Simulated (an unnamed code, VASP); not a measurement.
**Hg: VASP beside the unnamed code**

```
Hg
1.0
    -2.06969    2.02830    1.80226
     2.06969   -2.02830    1.80226
     2.06969    2.02830   -1.80226
Hg
1
Direct
  0.00000 0.00000 0.00000
```

Change from the starting cell: strain -0.0200 x Voigt [0, 1, 0, 0, 0, 0], atoms carried along.

Alike in both runs: task single point; functional PBEsol; k mesh 18 × 18 × 18; occupations gaussian, width 0.15 eV; no spin polarisation.

|  | VASP | unnamed code |
| --- | --- | --- |
| version | VASP 6.6.1 | unnamed code |
| potentials or method | VASP PAW PBE potentials, release 64 (Hg) | scalar-relativistic, plane waves, PAW |
| plane-wave cutoff (eV) | 520 | 420 |
| valence electrons in the cell | 12 | 20 |

The unnamed code gave:

| Property | Result |
| --- | --- |
| gap on the k mesh at the Fermi level (eV) | none |
| pressure (GPa) | -3.2 |
| traceless stress, the component that is largest in VASP (GPa) | 0.11 |

Q: Estimate VASP's values.

A: gap on the k mesh at the Fermi level (eV): none; pressure (GPa): -3.1; traceless stress, the component that is largest in VASP (GPa): 0.11.

VASP's potentials were made for PBE, not for PBEsol. A gap of «none» marks a metal or a gap that the smearing closes. VASP's potentials hold 12 valence electrons a cell and the unnamed code's 20, so a difference there can come from the potentials and not from the codes.

Spin-orbit coupling is off throughout.
